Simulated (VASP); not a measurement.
Wanted: the native input for a VASP 6.6.1 run.

* Task: single point
* Functional: PBEsol
* Dispersion: D3(BJ)
* Potentials or basis: VASP PAW PBE potentials, release 64 (S, Mo_sv, Se)
* Cutoff: 400 eV
* k mesh: 12 × 12 × 1
* Occupations: gaussian, width 0.04 eV
* Spin: no spin polarisation
* Dipole correction: yes
* Further INCAR settings: ALGO = Normal; EDIFF = 1e-06; NBANDS = 20; NELMDL = -8

The structure of MoSeS lies in POSCAR:

```
MoSeS
1.0
    3.1784744422      0.0000000000      0.0000000000
   -1.5892372211      2.7526396122      0.0000000000
    0.0000000000      0.0000000000     24.6000000000
S Mo Se
1 1 1
Direct
    0.6666666667      0.3333333333      0.3117265617
    0.3333333333      0.6666666667      0.3738784810
    0.6666666667      0.3333333333      0.4430453505
```

The input as run:

INCAR

```
PREC = Accurate ; ENCUT = 400
EDIFF = 1E-6 ; ISMEAR = 0
SIGMA = 0.04 ; LREAL = F
LASPH = T ; NELM = 120
ALGO = Normal ; ISIF = 2
LWAVE = F ; LCHARG = F
LDIPOL = T ; IDIPOL = 3
DIPOL = 0.5 0.5 0.376 ; GGA = PS
IVDW = 12 ; NBANDS = 20
GGA_COMPAT = F ; NELMDL = -8
```

KPOINTS

```
regular mesh
0
Gamma
  12 12 1
```

Potentials or basis: VASP PAW PBE potentials, release 64 (S, Mo_sv, Se).

Run with:

```sh
$ cat potpaw_PBE.64/S/POTCAR potpaw_PBE.64/Mo_sv/POTCAR potpaw_PBE.64/Se/POTCAR > POTCAR
$ mpirun -np 1 vasp_std > vasp.out
```

Results of the run:

| Quantity | Value |
| --- | --- |
| Largest force | 0.079 eV/Å |
| Band gap on the k mesh | 1.73 eV (least direct gap 1.79 eV) |
| Dispersion energy per atom | -0.270 eV |

Caveat: the PAW data sets were made with another functional, which shifts forces and pressure a little.

Wall time 100 s on 1 thread of AMD EPYC 7R43 64-Core Processor (Zen 3) (shared host), peak memory 0.25 GiB.
